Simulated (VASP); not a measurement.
A run of VASP 6.6.1 is set up as follows.

INCAR

```
  ALGO = All
  EDIFF = 1E-6
  ENCUT = 690
  GGA = CA
  GGA_COMPAT = False
  ISEARCH = 1
  ISIF = 2
  ISMEAR = -1
  KPAR = 4
  LASPH = True
  LCHARG = False
  LMAXMIX = 6
  LREAL = False
  LWAVE = False
  NBANDS = 16
  NELM = 300
  PREC = Accurate
  SIGMA = 0.13605693000000002
```

The input KPOINTS:

```
k-points
0
Gamma
  12 12 12
```

Contents of POSCAR:

```
Dy
1.0
    0.0000000000      2.3757393820      2.3757393820
    2.3757393820      0.0000000000      2.3757393820
    2.3757393820      2.3757393820      0.0000000000
Dy
1
Direct
    0.0000000000      0.0000000000      0.0000000000
```

Potentials or basis: VASP PAW PBE potentials, release 64 (Dy).

Run with:

```bash
$ cat potpaw_PBE.64/Dy/POTCAR > POTCAR
$ mpirun -np 4 vasp_std > vasp.out
```

Question: Predict the pressure.

Answer: 0.0 GPa.

Question: Estimate the band gap on the k mesh.

Answer: Zero (bands 10 and 11 overlap by 0.15 eV).

Caveat: the PAW data sets were made with another functional, which shifts forces and pressure a little; spin-orbit coupling is left out, which moves the levels of the heavy elements; semilocal functionals describe open f shells poorly, which spoils levels, moments and volumes. Spin polarisation is off, so any magnetic state and its effect on volume and gap are missing.

Timing: the LDA single point behind this took 82 s of wall time on 4 MPI ranks of AMD EPYC 7R43 (Zen 3). The host was shared with other jobs.
